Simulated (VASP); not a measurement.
# Si6Sn (Fm-3m) in VASP: further runs

Si6Sn is run at these levels: PBE; tasks: single point, relaxation of cell and atoms.

All numbers are computed with VASP 6.6.1; they aren't measurements. Logs are shortened: lines on timing, memory, paths and dates and some standing lists are left out, and cuts for length are marked.

## Step 1: The cell of the first run

The structure is cubic, space group Fm-3m (No. 225). The conventional cell has a = 9.275 Å, b = 9.275 Å, c = 9.275 Å, α = 90.00°, β = 90.00°, γ = 90.00°. Within 3.2 Å of Si (site symmetry 4mm) lie 4 Si at 2.46 Å and 1 Sn at 2.90 Å. Sn (site symmetry m-3m) has 6 Si at 2.90 Å within 3.8 Å.

The cell was generated, and may not be a known phase.

## Step 2: Single point, PBE

The input, INCAR:

```
PREC = Accurate
ENCUT = 500
EDIFF = 1E-6
ISMEAR = 0
SIGMA = 0.2
LREAL = False
LASPH = True
NELM = 120
ALGO = Normal
ISIF = 2
LWAVE = False
LCHARG = False
GGA = PE
NBANDS = 28
GGA_COMPAT = False
```

The input, KPOINTS:

```
Automatic mesh
0
Gamma
  4 4 4
```

The input, POSCAR:

```
Si6Sn
1.0
    0.0000000000      4.6376551521      4.6376551521
    4.6376551521      0.0000000000      4.6376551521
    4.6376551521      4.6376551521      0.0000000000
Si Sn
6 1
Direct
    0.3125629383      0.6874370617      0.6874370617
    0.6874370617      0.3125629383      0.3125629383
    0.6874370617      0.3125629383      0.6874370617
    0.3125629383      0.6874370617      0.3125629383
    0.6874370617      0.6874370617      0.3125629383
    0.3125629383      0.3125629383      0.6874370617
    0.0000000000      0.0000000000      0.0000000000
```

Potentials or basis: VASP PAW PBE potentials, release 64 (Si, Sn_d).

Run with:

```console
$ cat potpaw_PBE.64/Si/POTCAR potpaw_PBE.64/Sn_d/POTCAR > POTCAR
$ mpirun -np 1 vasp_std > vasp.out
```

OUTCAR:

```text
PREC = Accurate
   ENCUT = 500
   EDIFF = 1E-6
   ISMEAR = 0
   LREAL = False
   LASPH = True
   NELM = 120
   ISIF = 2
   GGA = PE

 ion  position               nearest neighbor table
   1  0.313  0.687  0.687-   3 2.46   4 2.46   5 2.46   6 2.46   7 2.90
   2  0.687  0.313  0.313-   3 2.46   4 2.46   5 2.46   6 2.46   7 2.90
   3  0.687  0.313  0.687-   1 2.46   2 2.46   5 2.46   6 2.46   7 2.90
   4  0.313  0.687  0.313-   1 2.46   2 2.46   5 2.46   6 2.46   7 2.90
   5  0.687  0.687  0.313-   1 2.46   2 2.46   3 2.46   4 2.46   7 2.90
   6  0.313  0.313  0.687-   1 2.46   2 2.46   3 2.46   4 2.46   7 2.90
   7  0.000  0.000  0.000-   1 2.90   2 2.90   3 2.90   4 2.90   5 2.90   6 2.90

  LATTYP: Found a face centered cubic cell.
 ALAT       =     9.2753103042

  Lattice vectors:

 A1 = (   0.0000000000,   4.6376551521,   4.6376551521)
 A2 = (   4.6376551521,   0.0000000000,   4.6376551521)
 A3 = (   4.6376551521,   4.6376551521,   0.0000000000)

Analysis of symmetry for initial positions (statically):
=====================================================================
 Subroutine PRICEL returns:
 Original cell was already a primitive cell.

 Routine SETGRP: Setting up the symmetry group for a
 face centered cubic supercell.

 Subroutine GETGRP returns: Found 48 space group operations
 (whereof 48 operations were pure point group operations)
 out of a pool of 48 trial point group operations.

The static configuration has the point symmetry O_h .

Analysis of symmetry for dynamics (positions and initial velocities):
=====================================================================
 Subroutine PRICEL returns:
 Original cell was already a primitive cell.

 Routine SETGRP: Setting up the symmetry group for a
 face centered cubic supercell.

 Subroutine GETGRP returns: Found 48 space group operations
 (whereof 48 operations were pure point group operations)
 out of a pool of 48 trial point group operations.

The dynamic configuration has the point symmetry O_h .

 Subroutine INISYM returns: Found 48 space group operations
 (whereof 48 operations are pure point group operations),
 and found     1 'primitive' translations

----------------------------------------------------------------------------------------

                                     Primitive cell

  volume of cell :     199.4919

  direct lattice vectors                    reciprocal lattice vectors
     0.000000000  4.637655152  4.637655152    -0.107813105  0.107813105  0.107813105
     4.637655152  0.000000000  4.637655152     0.107813105 -0.107813105  0.107813105
     4.637655152  4.637655152  0.000000000     0.107813105  0.107813105 -0.107813105

  length of vectors
     6.558634814  6.558634814  6.558634814     0.186737775  0.186737775  0.186737775

  position of ions in fractional coordinates (direct lattice)
     0.312562938  0.687437062  0.687437062
     0.687437062  0.312562938  0.312562938
     0.687437062  0.312562938  0.687437062
     0.312562938  0.687437062  0.312562938
     0.687437062  0.687437062  0.312562938
     0.312562938  0.312562938  0.687437062
     0.000000000  0.000000000  0.000000000

  ion indices of the primitive-cell ions
   primitive index   ion index
                 1           1
                 2           2
                 3           3
                 4           4
                 5           5
                 6           6
                 7           7

----------------------------------------------------------------------------------------

 KPOINTS: Automatic mesh

Automatic generation of k-mesh.
 Grid dimensions read from file:
 generate k-points for:    4    4    4

 Generating k-lattice:

  Cartesian coordinates                     Fractional coordinates (reciprocal lattice)
    -0.026953276  0.026953276  0.026953276     0.250000000  0.000000000  0.000000000
     0.026953276 -0.026953276  0.026953276     0.000000000  0.250000000  0.000000000
     0.026953276  0.026953276 -0.026953276     0.000000000  0.000000000  0.250000000

  Length of vectors
     0.046684444  0.046684444  0.046684444

  Shift w.r.t. Gamma in fractional coordinates (k-lattice)
     0.000000000  0.000000000  0.000000000

 Subroutine IBZKPT returns following result:
 ===========================================

 Found      8 irreducible k-points:

 Following reciprocal coordinates:
            Coordinates               Weight
  0.000000  0.000000  0.000000      1.000000
  0.250000  0.000000  0.000000      8.000000
  0.500000  0.000000  0.000000      4.000000
  0.250000  0.250000  0.000000      6.000000
  0.500000  0.250000  0.000000     24.000000
 -0.250000  0.250000  0.000000     12.000000
  0.500000  0.500000  0.000000      3.000000
 -0.250000  0.500000  0.250000      6.000000
   k-points           NKPTS =      8   k-points in BZ     NKDIM =      8   number of bands    NBANDS=     28
   number of dos      NEDOS =    301   number of ions     NIONS =      7
   total plane-waves  NPLWV = 110592
   dimension x,y,z NGX =    48 NGY =   48 NGZ =   48
   dimension x,y,z NGXF=    96 NGYF=   96 NGZF=   96
   ions per type =               6   1
   NGX,Y,Z   is equivalent  to a cutoff of  12.17, 12.17, 12.17 a.u.
   NGXF,Y,Z  is equivalent  to a cutoff of  24.33, 24.33, 24.33 a.u.
 SYSTEM =  unknown system
   PREC   = accura    normal or accurate (medium, high low for compatibility)
   ISTART =      0    job   : 0-new  1-cont  2-samecut
   ICHARG =      2    charge: 1-file 2-atom 10-const
   ISPIN  =      1    spin polarized calculation?
   LNONCOLLINEAR =      F non collinear calculations
   LSORBIT =      F    spin-orbit coupling
   LASPH  =      T    aspherical Exc in radial PAW
   ENCUT  =  500.0 eV  36.75 Ry    6.06 a.u.  11.96 11.96 11.96*2*pi/ulx,y,z
   NELM   =    120;   NELMIN=  2; NELMDL= -5     # of ELM steps
   EDIFF  = 0.1E-05   stopping-criterion for ELM
   LREAL  =      F    real-space projection
   EDIFFG = 0.1E-04   stopping-criterion for IOM
   NSW    =      0    number of steps for IOM
   IBRION =     -1    ionic relax: 0-MD 1-quasi-New 2-CG
   NFREE  =      0    steps in history (QN), initial steepest desc. (CG)
   ISIF   =      2    stress and relaxation
   ISYM   =      2    0-nonsym 1-usesym 2-fastsym
   POTIM  = 0.5000    time-step for ionic-motion
   TEBEG  =    0.0;   TEEND  =   0.0 temperature during run
   PSTRESS=    0.0 pullay stress
   NELECT =      38.0000    total number of electrons
   NUPDOWN=      -1.0000    fix difference up-down
   EMIN   =  10.00;   EMAX   =-10.00  energy-range for DOS
   EFERMI =   0.00;   METHOD = LEGACY
   ISMEAR =     0;   SIGMA  =   0.20  broadening in eV -4-tet -1-fermi 0-gaus
   EFERMI_NEDOS =   21; number of points for ismear=-14 and -15
   IALGO  =     38    algorithm
   IMIX   =      4    mixing-type and parameters
     AMIX     =   0.40;   BMIX     =  1.00
     AMIX_MAG =   1.60;   BMIX_MAG =  1.00
  volume/ion in A,a.u.               =      28.50       192.32
  Fermi-wavevector in a.u.,A,eV,Ry     =   0.941949  1.780026 12.072023  0.887269
  Thomas-Fermi vector in A             =   2.069511
   LORBIT       =      0    0 simple, 1 ext, 2 COOP (PROOUT), +10 PAW based schemes
   GGA     = PE    functional components
   LHFCALC =     F    Hartree Fock is set to
   AEXX    =    0.0000 exact exchange contribution
   IVDW    =     0    specifies the selected vdW correction
   LEPSILON=     F    determine dielectric tensor
   LRPA    =     F    only Hartree local field effects (RPA)
 non-spin polarized calculation
 Gauss-broadening in eV      SIGMA  =   0.20
  energy-cutoff  :      500.00
  volume of cell :      199.49
 maximum number of plane-waves:      5092
   NGX = 23   NGY = 23   NGZ = 23

 number of electron      38.0000001 magnetization

 Free energy of the ion-electron system (eV)
  ---------------------------------------------------
  ext. energy  EPLUGINS =         0.00000000
  ---------------------------------------------------
  free energy    TOTEN  =       -32.13480501 eV

  energy without entropy =      -32.06510719  energy(sigma->0) =      -32.09995610

 E-fermi :   4.3371     XC(G=0):  -8.0769

 val. band max:        4.2779869795   @ k =   0.5000   0.0000   0.0000
 cond. band min:       4.3389211140   @ k =  -0.2500   0.2500   0.0000
 fundamental gap:      0.0609341345
 Fermi energy:         4.3371277591

 k-point     1 :       0.0000    0.0000    0.0000
  band No.  band energies     occupation
      1     -17.4898      2.00000
      2     -17.4898      2.00000
      3     -17.4707      2.00000
      4     -17.4707      2.00000
      5     -17.4707      2.00000
      6      -8.7296      2.00000
[... 20 lines left out ...]
     27       8.6091      0.00000
     28       8.6092      0.00000

 k-point     2 :       0.2500    0.0000    0.0000
  band No.  band energies     occupation
      1     -17.4899      2.00000
      2     -17.4899      2.00000
      3     -17.4707      2.00000
      4     -17.4707      2.00000
      5     -17.4707      2.00000
      6      -8.6627      2.00000
[... 20 lines left out ...]
     27       7.5820      0.00000
     28       7.8398      0.00000

 k-point     3 :       0.5000    0.0000    0.0000
  band No.  band energies     occupation
      1     -17.4899      2.00000
      2     -17.4899      2.00000
      3     -17.4707      2.00000
      4     -17.4706      2.00000
      5     -17.4706      2.00000
      6      -8.5893      2.00000
[... 20 lines left out ...]
     27       8.0023      0.00000
     28       8.0023      0.00000

 k-point     4 :       0.2500    0.2500    0.0000
  band No.  band energies     occupation
      1     -17.4899      2.00000
      2     -17.4898      2.00000
      3     -17.4707      2.00000
      4     -17.4706      2.00000
      5     -17.4706      2.00000
      6      -8.6434      2.00000
[... 20 lines left out ...]
     27       7.2469      0.00000
     28       8.1894      0.00000

 k-point     5 :       0.5000    0.2500    0.0000
  band No.  band energies     occupation
      1     -17.4900      2.00000
      2     -17.4898      2.00000
      3     -17.4707      2.00000
      4     -17.4706      2.00000
      5     -17.4706      2.00000
      6      -8.5733      2.00000
[... 20 lines left out ...]
     27       7.3014      0.00000
     28       7.5100      0.00000

 k-point     6 :      -0.2500    0.2500    0.0000
  band No.  band energies     occupation
      1     -17.4899      2.00000
      2     -17.4899      2.00000
      3     -17.4707      2.00000
      4     -17.4706      2.00000
      5     -17.4706      2.00000
      6      -8.5943      2.00000
[... 20 lines left out ...]
     27       7.6443      0.00000
     28       7.8608      0.00000

 k-point     7 :       0.5000    0.5000    0.0000
  band No.  band energies     occupation
      1     -17.4900      2.00000
      2     -17.4898      2.00000
      3     -17.4707      2.00000
      4     -17.4706      2.00000
      5     -17.4706      2.00000
      6      -8.5566      2.00000
[... 20 lines left out ...]
     27       7.5535      0.00000
     28       8.4044      0.00000

 k-point     8 :      -0.2500    0.5000    0.2500
  band No.  band energies     occupation
      1     -17.4900      2.00000
      2     -17.4899      2.00000
      3     -17.4707      2.00000
      4     -17.4707      2.00000
      5     -17.4706      2.00000
      6      -8.5520      2.00000
[... 20 lines left out ...]
     27       7.0959      0.00000
     28       7.8771      0.00000

------------------------ aborting loop because EDIFF is reached ----------------------------------------

  FORCE on cell =-STRESS in cart. coord.  units (eV):
  Direction    XX          YY          ZZ          XY          YZ          ZX
  --------------------------------------------------------------------------------------
  -------------------------------------------------------------------------------------
  Total        0.0089437      0.0089437      0.0089437     -0.0000000      0.0000000      0.0000000
  in kB        0.0718297      0.0718297      0.0718297     -0.0000000      0.0000000      0.0000000
  external PRESSURE =       0.0718297 kB  Pullay stress =       0.0000000 kB

 VOLUME and BASIS-vectors are now :
 -----------------------------------------------------------------------------
  energy-cutoff  :      500.00
  volume of cell :      199.49
      direct lattice vectors                 reciprocal lattice vectors
     0.000000000  4.637655152  4.637655152    -0.107813105  0.107813105  0.107813105
     4.637655152  0.000000000  4.637655152     0.107813105 -0.107813105  0.107813105
     4.637655152  4.637655152  0.000000000     0.107813105  0.107813105 -0.107813105

 POSITION                                       TOTAL-FORCE (eV/Angst)
 -----------------------------------------------------------------------------------
      6.37619      4.63766      4.63766         0.029287      0.000000      0.000000
      2.89912      4.63766      4.63766        -0.029287      0.000000      0.000000
      4.63766      6.37619      4.63766         0.000000      0.029287      0.000000
      4.63766      2.89912      4.63766         0.000000     -0.029287      0.000000
      4.63766      4.63766      6.37619         0.000000      0.000000      0.029287
      4.63766      4.63766      2.89912         0.000000      0.000000     -0.029287
      0.00000      0.00000      0.00000         0.000000      0.000000      0.000000
 -----------------------------------------------------------------------------------
    total drift:                               -0.000000     -0.000000     -0.000000

  FREE ENERGIE OF THE ION-ELECTRON SYSTEM (eV)
  ---------------------------------------------------
  free  energy   TOTEN  =       -32.1348050149 eV

  energy  without entropy=      -32.0651071924  energy(sigma->0) =      -32.09995610
```

Run time: 45 s. Hardware: 1 thread of Intel Xeon 8481C, shared host; peak memory 0.33 GiB.

What came out:

```yaml
Free_energy: -32.1348 eV
Pressure: 0.0 GPa
Largest_force: 0.029 eV/Å
Band_gap_on_the_k_mesh: zero (bands 19 and 20 overlap by 0.06 eV)
```

Forces on the atoms (eV/Å):
```
Si   0.029  0.000  0.000
Si  -0.029  0.000  0.000
Si   0.000  0.029  0.000
Si   0.000 -0.029  0.000
Si   0.000  0.000  0.029
Si   0.000  0.000 -0.029
Sn   0.000  0.000  0.000
```

Caveat: semilocal functionals underestimate gaps, and a narrow one can read as zero; spin-orbit coupling is left out, which moves the levels of the heavy elements.

## Step 3: Relaxation of cell and atoms, PBE

This run uses another cell than the first one, of 19.41 Å³/atom.

The input, INCAR:

```
SYSTEM = Si6Sn
ALGO = Normal ; EDIFF = 1E-7
EDIFFG = -0.08 ; ENCUT = 500
GGA = PE ; GGA_COMPAT = .False.
IBRION = 2 ; ISIF = 3
ISMEAR = 0 ; LASPH = .True.
LCHARG = .False. ; LREAL = .False.
LWAVE = .False. ; NELM = 120
NELMIN = 4 ; NSW = 36
PREC = Accurate ; SIGMA = 0.2
```

The input, KPOINTS:

```
k-points
0
Gamma
  4 4 4
  0 0 0
```

The input, POSCAR:

```
Si6Sn
1.0
    0.0000000000      4.0804747500      4.0804747500
    4.0804747500      0.0000000000      4.0804747500
    4.0804747500      4.0804747500      0.0000000000
Si Sn
6 1
Direct
    0.2882037200      0.7117962800      0.7117962800
    0.7117962800      0.2882037200      0.2882037200
    0.7117962800      0.2882037200      0.7117962800
    0.2882037200      0.7117962800      0.2882037200
    0.7117962800      0.7117962800      0.2882037200
    0.2882037200      0.2882037200      0.7117962800
    0.0000000000      0.0000000000      0.0000000000
```

Potentials or basis: VASP PAW PBE potentials, release 64 (Si, Sn_d).

Run with:

```console
$ cat potpaw_PBE.64/Si/POTCAR potpaw_PBE.64/Sn_d/POTCAR > POTCAR
$ mpirun -np 1 vasp_std > vasp.out
```

Wall time 2 min (1 thread of Intel Xeon 8481C, shared host); peak memory 0.26 GiB.

The run converged. Its results:

```
Free energy                           : -32.1254 eV
Relaxed volume                        : 28.04 Å³/atom
Relaxed cell                          : a = 6.523 Å, b = 6.523 Å, c = 6.523 Å, α = 60.00°, β = 60.00°, γ = 60.00°
Space group after relaxing (to 0.1 Å) : Fm-3m (No. 225)
Energy gained by relaxing             : 600.6 meV/atom
Ionic steps                           : 5
Pressure after relaxing               : 0.2 GPa
Largest force after relaxing          : 0.035 eV/Å
Band gap on the k mesh                : zero (bands 19 and 20 overlap by 0.07 eV)
```

Forces in eV/Å, atoms in the order of the input:
```
Si  -0.035  0.000  0.000
Si   0.035  0.000  0.000
Si   0.000 -0.035  0.000
Si   0.000  0.035  0.000
Si   0.000  0.000 -0.035
Si   0.000  0.000  0.035
Sn   0.000  0.000  0.000
```

The path:
| step | energy change (eV) | largest force (eV/Å) | pressure (GPa) | volume (Å³) |
| --- | --- | --- | --- | --- |
| 1 | 0.0000 | 3.4378 | 22.67 | 135.88 |
| 2 | -4.1467 | 0.6189 | -1.11 | 197.37 |
| 3 | -4.1491 | 0.6009 | -1.36 | 199.75 |
| 4 | -4.1882 | 0.2996 | 1.12 | 194.48 |
| 5 | -4.2043 | 0.0351 | 0.20 | 196.27 |

Final structure:
```
Si Sn
1.0
     0.00000    4.61259    4.61259
     4.61259    0.00000    4.61259
     4.61259    4.61259    0.00000
Si Sn
6 1
Cartesian
  6.3519 4.6126 4.6126
  2.8733 4.6126 4.6126
  4.6126 6.3519 4.6126
  4.6126 2.8733 4.6126
  4.6126 4.6126 6.3519
  4.6126 4.6126 2.8733
  0.0000 0.0000 0.0000
```

Levels at points of the mesh, in eV from the Fermi level:
| k point | band 17 | band 18 | band 19 | band 20 | band 21 | band 22 |
| --- | --- | --- | --- | --- | --- | --- |
| (0.00, 0.00, 0.00) | -3.69 | -3.69 | -2.20 | 1.70 | 1.70 | 1.70 |
| (0.50, 0.00, 0.00) | -1.07 | -1.07 | -0.08 | -0.08 | 0.50 | 0.62 |
| (0.50, 0.50, 0.00) | -2.87 | -2.87 | -2.58 | 0.36 | 0.72 | 0.72 |

Caveat: the volume moved by over 15 % at a fixed basis, so the end points are rough; semilocal functionals underestimate gaps, and a narrow one can read as zero; spin-orbit coupling is left out, which moves the levels of the heavy elements; the relaxation stopped at a loose force limit of 0.08 eV/Å, so its end isn't a converged minimum.

(Part 1 of 2 ends here.)

The gap in the log of VASP goes by the Fermi energy; the results here count the filled bands.